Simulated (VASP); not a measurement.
Set up this calculation in VASP 6.6.1, as the native input.

* Task: single point
* Functional: PBE
* Potentials or basis: VASP PAW PBE potentials, release 64 (Co, Al)
* Cutoff: 520 eV
* k mesh: 13 × 9 × 9
* Occupations: fermi-dirac, width 0.1 eV
* Spin: no spin polarisation
* Dipole correction: no
* Further INCAR settings: ALGO = Normal; EDIFF = 1e-06; NBANDS = 20

The structure of AlCo (CsCl type) lies in POSCAR:

```
AlCo
1.0
    0.0000000000      0.0000000000      2.8528193273
    2.8528193273     -2.8528193273      0.0000000000
    2.8528193273      2.8528193273      0.0000000000
Co Al
2 2
Direct
    0.0000000000      0.0000000000      0.0000000000
    0.0000000000      0.5000000000      0.5000000000
    0.5000000000      0.5000000000      0.0000000000
    0.5000000000      0.0000000000      0.5000000000
```

One way to write it, as run:

INCAR

```
SYSTEM = AlCo
PREC = Accurate ; ENCUT = 520
EDIFF = 1E-6 ; ISMEAR = -1
SIGMA = 0.1 ; LREAL = .False.
LASPH = .True. ; NELM = 60
ALGO = Normal ; ISIF = 2
LWAVE = .False. ; LCHARG = .True.
GGA = PE ; LELF = .True.
LVHAR = .True. ; NBANDS = 20
```

KPOINTS

```
regular mesh
0
Gamma
  13 9 9
  0 0 0
```

Potentials or basis: VASP PAW PBE potentials, release 64 (Co, Al).

Run with:

```console
$ cat potpaw_PBE.64/Co/POTCAR potpaw_PBE.64/Al/POTCAR > POTCAR
$ mpirun -np 1 vasp_std > vasp.out
```

It gave:

```json
{
 "Pressure": "0.0 GPa",
 "Band gap on the k mesh": "zero (bands 12 and 13 overlap by 1.01 eV)"
}
```

Caveat: the run has no spin polarisation.

Wall time 74 s on 1 thread of AMD EPYC 9R14 (Zen 4) (shared host), peak memory 0.19 GiB.
